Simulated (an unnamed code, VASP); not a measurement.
This is a calculation of TePd for the unnamed code.

input.yaml

```yaml
crystal:
  lattice:
    - [3.63109312, 0.0, 0.0]
    - [0.0, 3.63109312, 0.0]
    - [0.0, 0.0, 3.63109312]
  atoms:
    - { symbol: Pd, position: [0.0, 0.0, 0.0] }
    - { symbol: Te, position: [0.5, 0.5, 0.5] }
hamiltonian:
  xc: pbesol
  pseudopotentials: { kind: paw }
kpoints:
  mp_grid: { grid: [7, 7, 7] }
scf:
  occupations: { method: fermi_dirac, width: 0.05 }
output:
  forces: true
  stress: true
  eigenvalues: true
relax:
  f_tol: 0.01
  max_steps: 40
  cell: { stress_tol: 0.05 }
```

Potentials or basis: unnamed-code PAW.

Command:

```sh
$ dft run input.yaml --threads 2 --pin off --max-ram 5632MiB --backend cpu --events-out ev --progress --plain --runs-dir out
```

Task: Translate it to VASP 6.6.1. Potentials there: VASP PAW PBE potentials, release 64 (Pd, Te).

Result: As run (the cutoff follows the program's own potentials):

File INCAR:

```
SYSTEM = TePd
ALGO = Normal ; EDIFF = 1E-7
EDIFFG = -0.01 ; ENCUT = 500
GGA = PS ; GGA_COMPAT = .False.
IBRION = 2 ; ISIF = 3
ISMEAR = -1 ; LASPH = .True.
LCHARG = .False. ; LREAL = .False.
LWAVE = .False. ; NELM = 120
NELMIN = 4 ; NSW = 60
PREC = Accurate ; SIGMA = 0.05
```

The input KPOINTS:

```
k-points
0
Gamma
  7 7 7
  0 0 0
```

POSCAR

```
TePd
1.0
    3.6310931200      0.0000000000      0.0000000000
    0.0000000000      3.6310931200      0.0000000000
    0.0000000000      0.0000000000      3.6310931200
Pd Te
1 1
Direct
    0.0000000000      0.0000000000      0.0000000000
    0.5000000000      0.5000000000      0.5000000000
```

Potentials or basis: VASP PAW PBE potentials, release 64 (Pd, Te).

The run is started by

```console
$ cat potpaw_PBE.64/Pd/POTCAR potpaw_PBE.64/Te/POTCAR > POTCAR
$ mpirun -np 1 vasp_std > vasp.out
```

Both were run:

|  | VASP | unnamed code | unnamed code less VASP |
| --- | --- | --- | --- |
| gap on the k mesh at the Fermi level, each at its own relaxed structure (eV) | none | none | - |
| relaxed volume (Å³/atom) | 19.51 | 19.52 | +0.010 |
| relaxed length of the cell vector where the two differ most in proportion (Å) | 3.392 | 3.392 | +0.0006 |

VASP's potentials were made for PBE, not for PBEsol. A gap of «none» marks a metal or a gap that the smearing closes. VASP's potentials hold 16 valence electrons a cell and the unnamed code's 34, so a difference there can come from the potentials and not from the codes.

Spin-orbit coupling is off throughout. Noted on VASP's run: the volume moved by over 15 %. Noted on the unnamed code's run: the volume moved by over 15 %; the plane-wave basis is chosen anew once the cell has moved, so the energies of steps on either side of that aren't comparable.

Time and hardware:

|  | unnamed code | VASP |
| --- | --- | --- |
| wall time | 4.9 s | not given |
| run on | 2 threads | 1 core |
| processor | Arm Neoverse V2 | Intel Xeon (Emerald Rapids) |
| launch command | `dft run input.yaml --threads 2 --pin off --max-ram 5632MiB --backend cpu --events-out ev --progress --plain --runs-dir out` | `mpirun -np 1 vasp_std > vasp.out` |

Each time is that of a single run on a shared host, so it is rough. The unnamed code's time covers its whole relaxation, of 6 steps. The unnamed code was a development build. These times show the scale of the cost.
